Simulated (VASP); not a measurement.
Input of a VASP 6.6.1 run:

The input INCAR:

```
  ALGO = Normal
  EDIFF = 1E-6
  ENCUT = 600
  GGA = PE
  GGA_COMPAT = F
  ISIF = 2
  ISMEAR = 0
  LASPH = T
  LCHARG = F
  LREAL = F
  LWAVE = F
  NBANDS = 28
  NELM = 120
  PREC = Accurate
  SIGMA = 0.02
```

File KPOINTS:

```
k-points
0
Gamma
  6 6 6
```

File POSCAR:

```
BaZrO3
1.0
    4.2272125848      0.0000000000      0.0000000000
    0.0000000000      4.2272125848      0.0000000000
    0.0000000000      0.0000000000      4.2272125848
Ba O Zr
1 3 1
Direct
    0.0000000000      0.0000000000      0.0000000000
    0.5000000000      0.5000000000      0.0000000000
    0.0000000000      0.5000000000      0.5000000000
    0.5000000000      0.0000000000      0.5000000000
    0.5000000000      0.5000000000      0.5000000000
```

Potentials or basis: VASP PAW PBE potentials, release 64 (Ba_sv, O, Zr_sv).

Run with:

```sh
$ cat potpaw_PBE.64/Ba_sv/POTCAR potpaw_PBE.64/O/POTCAR potpaw_PBE.64/Zr_sv/POTCAR > POTCAR
$ mpirun -np 1 vasp_std > vasp.out
```

Predict the band gap on the k mesh.

3.13 eV (least direct gap 3.38 eV).

Predict the pressure.

0.8 GPa.

Caveat: spin-orbit coupling is left out, which moves the levels of the heavy elements. A k mesh can miss the band edges.

Timing: the PBE single point behind this (5 atoms in its input) took 2.7 min on one MPI rank of AMD EPYC 7571. The host was shared, so the time is rough.
